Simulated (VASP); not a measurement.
# AlAs: single point with RPBE

The system is AlAs.

```xyz
2
Lattice="0.0000 2.8857 2.8857 2.8857 0.0000 2.8857 2.8857 2.8857 0.0000" Properties=species:S:1:pos:R:3 pbc="T T T"
As    4.3286    4.3286    4.3286
Al    0.0000    0.0000    0.0000
```

- Program: VASP 6.6.1
- Task: single point
- Functional: RPBE
- Potentials or basis: VASP PAW PBE potentials, release 64 (As, Al)
- Cutoff: 500 eV
- k mesh: 8 × 8 × 8
- Occupations: fermi-dirac, width 0.05 eV
- Spin: no spin polarisation
- Dipole correction: no
- Further INCAR settings: ALGO = Normal; EDIFF = 1e-06; NBANDS = 11

```json
{
  "Pressure": "0.1 GPa",
  "Band gap on the k mesh": "1.62 eV (least direct gap 1.74 eV)"
}
```

Levels at points of the mesh, in eV from the valence-band top:
| k point | band 1 | band 2 | band 3 | band 4 | band 5 | band 6 | band 7 | band 8 |
| --- | --- | --- | --- | --- | --- | --- | --- | --- |
| (0.00, 0.00, 0.00) | -11.51 | 0.00 | 0.00 | 0.00 | 1.74 | 4.22 | 4.22 | 4.22 |
| (0.50, 0.00, 0.00) | -10.22 | -5.29 | -0.78 | -0.78 | 2.03 | 4.67 | 4.67 | 7.78 |
| (0.50, 0.50, 0.00) | -9.73 | -5.20 | -2.04 | -2.04 | 1.62 | 2.37 | 9.95 | 9.95 |

It took 17 s on 1 thread of Intel(R) Xeon(R) Platinum 8375C CPU @ 2.90GHz (Ice Lake), on a shared host, peak memory 0.16 GiB.

Caveat: the PAW data sets were made with another functional, which shifts forces and pressure a little. As with any semilocal functional, this RPBE gap is likely too small.
